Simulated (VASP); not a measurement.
# Rb (P6_3/mmc) in VASP: single point with PBE

Aim: the single point of Rb with PBE.

Everything below comes from runs of VASP 6.6.1. Logs are shortened: lines on timing, memory, paths and dates and some standing lists are left out, and cuts for length are marked.

## 1. The cell of the first run

The structure is hexagonal, space group P6_3/mmc (No. 194). The conventional cell has a = 5.057 Å, b = 5.057 Å, c = 8.241 Å, α = 90.00°, β = 90.00°, γ = 120.00°.

This isn't the form of Rb at room conditions, which is bcc.

## 2. Single point, PBE

File INCAR:

```
SYSTEM = Rb
PREC = Accurate
ENCUT = 520
EDIFF = 1E-6
ISMEAR = 0
SIGMA = 0.1
LREAL = .FALSE.
LASPH = .TRUE.
NELM = 80
ALGO = Fast
ISIF = 2
LWAVE = .FALSE.
LCHARG = .FALSE.
GGA = PE
NBANDS = 16
```

File KPOINTS:

```
Automatic mesh
0
G
  21 21 12
  0 0 0
```

File POSCAR:

```
Rb
1.0
    5.0572382096      0.0000002924      0.0000000000
   -2.5286193580      4.3796966163      0.0000000000
    0.0000000000      0.0000000000      8.2414042257
Rb
2
Direct
    0.0000000000      0.0000000000      0.0000000000
    0.3333333333      0.6666666667      0.5000000000
```

Potentials or basis: VASP PAW PBE potentials, release 64 (Rb_sv).

Started as:

```
cat potpaw_PBE.64/Rb_sv/POTCAR > POTCAR
mpirun -np 1 vasp_std > vasp.out
```

OUTCAR:

```text
SYSTEM = Rb
   PREC = Accurate
   ENCUT = 520
   EDIFF = 1E-6
   ISMEAR = 0
   LREAL = .FALSE.
   LASPH = .TRUE.
   NELM = 80
   ISIF = 2
   GGA = PE

 ion  position               nearest neighbor table
   1  0.000  0.000  0.000-   2 5.05   2 5.05   2 5.05   2 5.05   2 5.05   2 5.05
   2  0.333  0.667  0.500-   1 5.05   1 5.05   1 5.05   1 5.05   1 5.05   1 5.05

  LATTYP: Found a hexagonal cell.
 ALAT       =     5.0572382096
 C/A-ratio  =     1.6296254762

  Lattice vectors:

 A1 = (   5.0572382096,   0.0000002924,   0.0000000000)
 A2 = (  -2.5286193580,   4.3796966163,   0.0000000000)
 A3 = (   0.0000000000,   0.0000000000,   8.2414042257)

Analysis of symmetry for initial positions (statically):
=====================================================================
 Subroutine PRICEL returns:
 Original cell was already a primitive cell.

 Routine SETGRP: Setting up the symmetry group for a
 hexagonal supercell.

 Subroutine GETGRP returns: Found 24 space group operations
 (whereof 12 operations were pure point group operations)
 out of a pool of 24 trial point group operations.

The static configuration has the point symmetry D_3h.
 The point group associated with its full space group is D_6h.

Analysis of symmetry for dynamics (positions and initial velocities):
=====================================================================
 Subroutine PRICEL returns:
 Original cell was already a primitive cell.

 Routine SETGRP: Setting up the symmetry group for a
 hexagonal supercell.

 Subroutine GETGRP returns: Found 24 space group operations
 (whereof 12 operations were pure point group operations)
 out of a pool of 24 trial point group operations.

The dynamic configuration has the point symmetry D_3h.
 The point group associated with its full space group is D_6h.

 Subroutine INISYM returns: Found 24 space group operations
 (whereof 12 operations are pure point group operations),
 and found     1 'primitive' translations

----------------------------------------------------------------------------------------

                                     Primitive cell

  volume of cell :     182.5403

  direct lattice vectors                    reciprocal lattice vectors
     5.057238210  0.000000292  0.000000000     0.197736378  0.114163166  0.000000000
    -2.528619358  4.379696616  0.000000000    -0.000000013  0.228326310  0.000000000
     0.000000000  0.000000000  8.241404226     0.000000000  0.000000000  0.121338545

  length of vectors
     5.057238210  5.057238210  8.241404226     0.228326310  0.228326310  0.121338545

  position of ions in fractional coordinates (direct lattice)
     0.000000000  0.000000000  0.000000000
     0.333333333  0.666666667  0.500000000

  ion indices of the primitive-cell ions
   primitive index   ion index
                 1           1
                 2           2

----------------------------------------------------------------------------------------

 KPOINTS: Automatic mesh

Automatic generation of k-mesh.
 Grid dimensions read from file:
 generate k-points for:   21   21   12

 Generating k-lattice:

  Cartesian coordinates                     Fractional coordinates (reciprocal lattice)
     0.009416018  0.005436341  0.000000000     0.047619048  0.000000000  0.000000000
    -0.000000001  0.010872681  0.000000000     0.000000000  0.047619048  0.000000000
     0.000000000  0.000000000  0.010111545     0.000000000  0.000000000  0.083333333

  Length of vectors
     0.010872681  0.010872681  0.010111545

  Shift w.r.t. Gamma in fractional coordinates (k-lattice)
     0.000000000  0.000000000  0.000000000

 Subroutine IBZKPT returns following result:
 ===========================================

 Found    336 irreducible k-points:

 Following reciprocal coordinates:
            Coordinates               Weight
  0.000000  0.000000  0.000000      1.000000
  0.047619  0.000000  0.000000      6.000000
  0.095238  0.000000  0.000000      6.000000
  0.142857  0.000000  0.000000      6.000000
  0.190476  0.000000  0.000000      6.000000
  0.238095  0.000000  0.000000      6.000000
[... 16 lines left out ...]
  0.142857  0.095238  0.000000     12.000000
  0.190476  0.095238  0.000000     12.000000
 [... further k-points ...]
   k-points           NKPTS =    336   k-points in BZ     NKDIM =    336   number of bands    NBANDS=     16
   number of dos      NEDOS =    301   number of ions     NIONS =      2
   total plane-waves  NPLWV = 102400
   dimension x,y,z NGX =    40 NGY =   40 NGZ =   64
   dimension x,y,z NGXF=    80 NGYF=   80 NGZF=  128
   ions per type =               2
   NGX,Y,Z   is equivalent  to a cutoff of  13.15, 13.15, 12.91 a.u.
   NGXF,Y,Z  is equivalent  to a cutoff of  26.30, 26.30, 25.82 a.u.
 SYSTEM =  Rb
   PREC   = accura    normal or accurate (medium, high low for compatibility)
   ISTART =      0    job   : 0-new  1-cont  2-samecut
   ICHARG =      2    charge: 1-file 2-atom 10-const
   ISPIN  =      1    spin polarized calculation?
   LNONCOLLINEAR =      F non collinear calculations
   LSORBIT =      F    spin-orbit coupling
   LASPH  =      T    aspherical Exc in radial PAW
   ENCUT  =  520.0 eV  38.22 Ry    6.18 a.u.   9.40  9.40 15.32*2*pi/ulx,y,z
   NELM   =     80;   NELMIN=  2; NELMDL= -5     # of ELM steps
   EDIFF  = 0.1E-05   stopping-criterion for ELM
   LREAL  =      F    real-space projection
   EDIFFG = 0.1E-04   stopping-criterion for IOM
   NSW    =      0    number of steps for IOM
   IBRION =     -1    ionic relax: 0-MD 1-quasi-New 2-CG
   NFREE  =      0    steps in history (QN), initial steepest desc. (CG)
   ISIF   =      2    stress and relaxation
   ISYM   =      2    0-nonsym 1-usesym 2-fastsym
   POTIM  = 0.5000    time-step for ionic-motion
   TEBEG  =    0.0;   TEEND  =   0.0 temperature during run
   PSTRESS=    0.0 pullay stress
   NELECT =      18.0000    total number of electrons
   NUPDOWN=      -1.0000    fix difference up-down
   EMIN   =  10.00;   EMAX   =-10.00  energy-range for DOS
   EFERMI =   0.00;   METHOD = LEGACY
   ISMEAR =     0;   SIGMA  =   0.10  broadening in eV -4-tet -1-fermi 0-gaus
   EFERMI_NEDOS =   21; number of points for ismear=-14 and -15
   IALGO  =     68    algorithm
   IMIX   =      4    mixing-type and parameters
     AMIX     =   0.40;   BMIX     =  1.00
     AMIX_MAG =   1.60;   BMIX_MAG =  1.00
  volume/ion in A,a.u.               =      91.27       615.92
  Fermi-wavevector in a.u.,A,eV,Ry     =   0.756333  1.429261  7.783062  0.572039
  Thomas-Fermi vector in A             =   1.854429
   LORBIT       =      0    0 simple, 1 ext, 2 COOP (PROOUT), +10 PAW based schemes
   GGA     = PE    functional components
   LHFCALC =     F    Hartree Fock is set to
   AEXX    =    0.0000 exact exchange contribution
   IVDW    =     0    specifies the selected vdW correction
   LEPSILON=     F    determine dielectric tensor
   LRPA    =     F    only Hartree local field effects (RPA)
 non-spin polarized calculation
 RMM-DIIS sequential band-by-band and
 Gauss-broadening in eV      SIGMA  =   0.10
  energy-cutoff  :      520.00
  volume of cell :      182.54
 maximum number of plane-waves:      4950
 NGX is ok and might be reduce to    40

 number of electron      18.0000000 magnetization

 Free energy of the ion-electron system (eV)
  ---------------------------------------------------
  ext. energy  EPLUGINS =         0.00000000
  ---------------------------------------------------
  free energy    TOTEN  =        -1.87903284 eV

  energy without entropy =       -1.86996037  energy(sigma->0) =       -1.87449660

 E-fermi :   0.0080     XC(G=0):  -5.4580

 val. band max:        0.0023319862   @ k =   0.3333   0.1429   0.4167
 cond. band min:       0.0109778028   @ k =   0.4286   0.0000   0.4167
 fundamental gap:      0.0086458166
 Fermi energy:         0.0079620579

 k-point     1 :       0.0000    0.0000    0.0000
  band No.  band energies     occupation
      1     -28.8924      2.00000
      2     -28.8887      2.00000
      3     -13.0294      2.00000
      4     -12.9495      2.00000
      5     -12.9495      2.00000
      6     -12.9365      2.00000
[... 8 lines left out ...]
     15       3.8741      0.00000
     16       3.8759      0.00000

 k-point     2 :       0.0476    0.0000    0.0000
  band No.  band energies     occupation
      1     -28.8924      2.00000
      2     -28.8887      2.00000
      3     -13.0287      2.00000
      4     -12.9511      2.00000
      5     -12.9500      2.00000
      6     -12.9381      2.00000
[... 8 lines left out ...]
     15       3.7941      0.00000
     16       3.9018      0.00000

 k-point     3 :       0.0952    0.0000    0.0000
  band No.  band energies     occupation
      1     -28.8922      2.00000
      2     -28.8885      2.00000
      3     -13.0267      2.00000
      4     -12.9556      2.00000
      5     -12.9514      2.00000
      6     -12.9428      2.00000
[... 8 lines left out ...]
     15       3.7727      0.00000
     16       4.0489      0.00000

 k-point     4 :       0.1429    0.0000    0.0000
  band No.  band energies     occupation
      1     -28.8918      2.00000
      2     -28.8884      2.00000
      3     -13.0234      2.00000
      4     -12.9627      2.00000
      5     -12.9537      2.00000
      6     -12.9501      2.00000
[... 8 lines left out ...]
     15       3.7976      0.00000
     16       3.8882      0.00000

 k-point     5 :       0.1905    0.0000    0.0000
  band No.  band energies     occupation
      1     -28.8914      2.00000
      2     -28.8882      2.00000
      3     -13.0191      2.00000
      4     -12.9718      2.00000
      5     -12.9593      2.00000
      6     -12.9565      2.00000
[... 8 lines left out ...]
     15       3.7092      0.00000
     16       3.9234      0.00000

 k-point     6 :       0.2381    0.0000    0.0000
  band No.  band energies     occupation
      1     -28.8909      2.00000
      2     -28.8880      2.00000
      3     -13.0139      2.00000
      4     -12.9821      2.00000
      5     -12.9695      2.00000
      6     -12.9596      2.00000
[... 8 lines left out ...]
     15       3.7746      0.00000
     16       3.8340      0.00000

 k-point     7 :       0.2857    0.0000    0.0000
  band No.  band energies     occupation
      1     -28.8903      2.00000
      2     -28.8878      2.00000
      3     -13.0082      2.00000
      4     -12.9927      2.00000
      5     -12.9798      2.00000
      6     -12.9627      2.00000
[... 8 lines left out ...]
     15       3.6470      0.00000
     16       3.9801      0.00000

 k-point     8 :       0.3333    0.0000    0.0000
  band No.  band energies     occupation
      1     -28.8898      2.00000
      2     -28.8876      2.00000
      3     -13.0027      2.00000
      4     -13.0022      2.00000
      5     -12.9893      2.00000
      6     -12.9655      2.00000
[... 8 lines left out ...]
     15       3.5453      0.00000
     16       4.1257      0.00000

 k-point     9 :       0.3810    0.0000    0.0000
  band No.  band energies     occupation
      1     -28.8893      2.00000
      2     -28.8875      2.00000
      3     -13.0110      2.00000
      4     -12.9971      2.00000
      5     -12.9964      2.00000
      6     -12.9679      2.00000
[... 8 lines left out ...]
     15       3.4672      0.00000
     16       4.2741      0.00000
[... 172 lines left out ...]
 k-point    19 :       0.3810    0.0476    0.0000
  band No.  band energies     occupation
      1     -28.8891      2.00000
      2     -28.8875      2.00000
      3     -13.0140      2.00000
      4     -13.0000      2.00000
      5     -12.9934      2.00000
      6     -12.9696      2.00000
[... 8 lines left out ...]
     15       3.3827      0.00000
     16       4.1225      0.00000

 k-point    20 :       0.4286    0.0476    0.0000
  band No.  band energies     occupation
      1     -28.8888      2.00000
      2     -28.8875      2.00000
      3     -13.0186      2.00000
      4     -13.0042      2.00000
      5     -12.9893      2.00000
      6     -12.9710      2.00000
[... 8 lines left out ...]
     15       3.3431      0.00000
     16       4.0990      0.00000

 k-point    21 :       0.4762    0.0476    0.0000
  band No.  band energies     occupation
      1     -28.8887      2.00000
      2     -28.8875      2.00000
      3     -13.0202      2.00000
      4     -13.0056      2.00000
      5     -12.9877      2.00000
      6     -12.9715      2.00000
[... 8 lines left out ...]
     15       3.3298      0.00000
     16       4.0852      0.00000

 k-point    22 :       0.0952    0.0952    0.0000
  band No.  band energies     occupation
      1     -28.8916      2.00000
      2     -28.8883      2.00000
      3     -13.0216      2.00000
      4     -12.9655      2.00000
      5     -12.9590      2.00000
      6     -12.9505      2.00000
[... 8 lines left out ...]
     15       3.7412      0.00000
     16       3.8974      0.00000

 k-point    23 :       0.1429    0.0952    0.0000
  band No.  band energies     occupation
      1     -28.8912      2.00000
      2     -28.8881      2.00000
      3     -13.0173      2.00000
      4     -12.9733      2.00000
      5     -12.9665      2.00000
      6     -12.9546      2.00000
[... 8 lines left out ...]
     15       3.7277      0.00000
     16       3.8386      0.00000

 k-point    24 :       0.1905    0.0952    0.0000
  band No.  band energies     occupation
      1     -28.8907      2.00000
      2     -28.8879      2.00000
      3     -13.0122      2.00000
      4     -12.9826      2.00000
      5     -12.9748      2.00000
      6     -12.9590      2.00000
[... 8 lines left out ...]
     15       3.5731      0.00000
     16       3.9222      0.00000

 [... further k-points ...]

------------------------ aborting loop because EDIFF is reached ----------------------------------------

  FORCE on cell =-STRESS in cart. coord.  units (eV):
  Direction    XX          YY          ZZ          XY          YZ          ZX
  --------------------------------------------------------------------------------------
  -------------------------------------------------------------------------------------
  Total        0.0067669      0.0067669     -0.0053680      0.0000000      0.0000000      0.0000000
  in kB        0.0593935      0.0593935     -0.0471153      0.0000000      0.0000000      0.0000000
  external PRESSURE =       0.0238905 kB  Pullay stress =       0.0000000 kB

 VOLUME and BASIS-vectors are now :
 -----------------------------------------------------------------------------
  energy-cutoff  :      520.00
  volume of cell :      182.54
      direct lattice vectors                 reciprocal lattice vectors
     5.057238210  0.000000292  0.000000000     0.197736378  0.114163166  0.000000000
    -2.528619358  4.379696616  0.000000000    -0.000000013  0.228326310  0.000000000
     0.000000000  0.000000000  8.241404226     0.000000000  0.000000000  0.121338545

 POSITION                                       TOTAL-FORCE (eV/Angst)
 -----------------------------------------------------------------------------------
      0.00000      0.00000      0.00000        -0.000000      0.000000      0.000000
     -0.00000      2.91980      4.12070         0.000000     -0.000000      0.000000
 -----------------------------------------------------------------------------------
    total drift:                                0.000000     -0.000000     -0.000000

  FREE ENERGIE OF THE ION-ELECTRON SYSTEM (eV)
  ---------------------------------------------------
  free  energy   TOTEN  =        -1.8790328432 eV

  energy  without entropy=       -1.8699603666  energy(sigma->0) =       -1.87449660
```

Wall time 15 min (1 thread of Intel Xeon Platinum 8259CL at 2.50GHz (Skylake/Cascade Lake), shared host); peak memory 0.88 GiB.

What came out:

- Free energy: -1.8790 eV
- Pressure: 0.0 GPa
- Band gap on the k mesh: zero (bands 9 and 10 overlap by 2.36 eV)
